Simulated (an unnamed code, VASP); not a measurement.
# Two plane-wave programs on Pt

```
Pt
1.0
     2.76067    0.00000    0.00000
    -1.38033    2.39081    0.00000
     0.00000    0.00000    5.03174
Pt
2
Direct
  0.66667 0.33333 0.75000
  0.33333 0.66667 0.25000
```

Change from the starting cell: strain +0.000 along x and y, +0.050 along z, atoms carried along.

Alike in both runs: task single point; functional r2SCAN; k mesh 18 × 18 × 10; occupations gaussian, width 0.15 eV; no spin polarisation.

|  | VASP | unnamed code |
| --- | --- | --- |
| version | VASP 6.6.1 | unnamed code |
| potentials or method | VASP PAW PBE potentials, release 64 (Pt) | scalar-relativistic, plane waves, PAW |
| plane-wave cutoff (eV) | 520 | 500 |
| valence electrons in the cell | 20 | 36 |

```tsv
	VASP	unnamed code	unnamed code less VASP
gap on the k mesh at the Fermi level (eV)	none	none	-
pressure (GPa)	-14.2	-14.6	-0.39
traceless stress, the component that is largest in VASP (GPa)	-2.97	-2.68	+0.288
```

VASP's potentials were made for PBE, not for r2SCAN. A gap of «none» marks a metal or a gap that the smearing closes. The functional is the same, so the differences come from potentials, cutoffs and numerics. VASP's potentials hold 20 valence electrons a cell and the unnamed code's 36, so a difference there can come from the potentials and not from the codes.

Neither program's run includes spin-orbit coupling.

Time and hardware:

- unnamed code: 29 s of wall time on 1 thread of an Intel Xeon at 2.5 GHz (Skylake/Cascade Lake), started by `dft run input.yaml --threads 1 --pin off --max-ram 2560MiB --backend cpu --events-out ev --progress --plain --runs-dir out`.

Each run was timed once on a shared host, so it is rough. A time includes anything else that the run computed. The unnamed code was a development build. These times show the scale of the cost.
